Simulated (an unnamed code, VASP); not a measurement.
**TiO2 in VASP and in the unnamed code**

File INCAR:

```
ALGO = Normal
EDIFF = 1E-6
ENCUT = 520
GGA = PE
ISIF = 2
ISMEAR = 0
IVDW = 12
LASPH = T
LCHARG = F
LDAU = T
LDAUJ = 0 0
LDAUL = 2 -1
LDAUPRINT = 1
LDAUTYPE = 2
LDAUU = 4 0
LMAXMIX = 4
LREAL = F
LWAVE = F
NBANDS = 19
NELM = 150
PREC = Accurate
SIGMA = 0.05
```

KPOINTS

```
k-points
0
Gamma
  12 12 12
```

Contents of POSCAR:

```
TiO2
1.0
    1.5231886572      0.8794133812      4.3911498069
   -1.5231886572      0.8794133812      4.3911498069
    0.0000000000     -1.7588267625      4.3911498069
Ti O
1 2
Direct
    0.0000000000      0.0000000000      0.0000000000
    0.6017580785      0.6017580785      0.6017580785
    0.3982419215      0.3982419215      0.3982419215
```

Input for the unnamed code:

```yaml
crystal:
  lattice:
    - [1.5231886572, 0.8794133812, 4.3911498069]
    - [-1.5231886572, 0.8794133812, 4.3911498069]
    - [0.0, -1.7588267625, 4.3911498069]
  atoms:
    - { symbol: Ti, position: [0.0, 0.0, 0.0] }
    - { symbol: O, position: [0.6017580785, 0.6017580785, 0.6017580785] }
    - { symbol: O, position: [0.3982419215, 0.3982419215, 0.3982419215] }
basis:
  ecutwfc: 520.0
kpoints:
  mp_grid: { grid: [12, 12, 12] }
hamiltonian:
  xc: pbe
  pseudopotentials: { kind: paw, paw: { folder: soft_1 } }
  dispersion: d3bj
  hubbard: { sites: [{ species: Ti, l: d, u_eff: 4.0 }] }
scf:
  occupations: { method: gaussian, width: 0.05 }
output:
  forces: true
  stress: true
  eigenvalues: true
```

Alike in both runs: task single point; functional PBE; dispersion D3(BJ); k mesh 12 × 12 × 12; occupations gaussian, width 0.05 eV; no spin polarisation; Hubbard terms Ti d U = 4.0 eV.

|  | VASP | unnamed code |
| --- | --- | --- |
| version | VASP 6.6.1 | unnamed code |
| potentials or method | VASP PAW PBE potentials, release 64 (Ti_sv, O) | scalar-relativistic, plane waves, PAW |
| plane-wave cutoff (eV) | 520 | 520 |
| valence electrons in the cell | 24 | 24 |

|  | VASP | unnamed code | unnamed code less VASP |
| --- | --- | --- | --- |
| gap on the k mesh at the Fermi level (eV) | 2.78 | 2.71 | -0.070 |
| least direct gap on the mesh (eV) | 3.17 | 3.10 | -0.074 |
| pressure (GPa) | 12.5 | 8.3 | -4.18 |
| traceless stress, the component that is largest in VASP (GPa) | 6.70 | 8.03 | +1.330 |
| rms of the force components (eV/Å) | 0.834 | 0.650 | -0.1840 |

The programs project onto different local orbitals, so the same U acts differently, and such runs can settle in different states. Atom by atom the forces differ by 0.184 eV/Å (rms over components).

How long it took:

|  | VASP | unnamed code |
| --- | --- | --- |
| wall time | not given | 22 s |
| run on | 1 core | 1 thread |
| processor | Intel Xeon 6975P-C (Granite Rapids) | Arm Neoverse N1 |
| launch command | `mpirun -np 1 vasp_std > vasp.out` | `dft run input.yaml --threads 1 --pin off --max-ram 2048MiB --backend cpu --events-out ev --progress --plain --runs-dir out` |

Each time is that of a single run on a shared host, so it is rough. A run may also have computed things that aren't shown. The unnamed code was a development build.
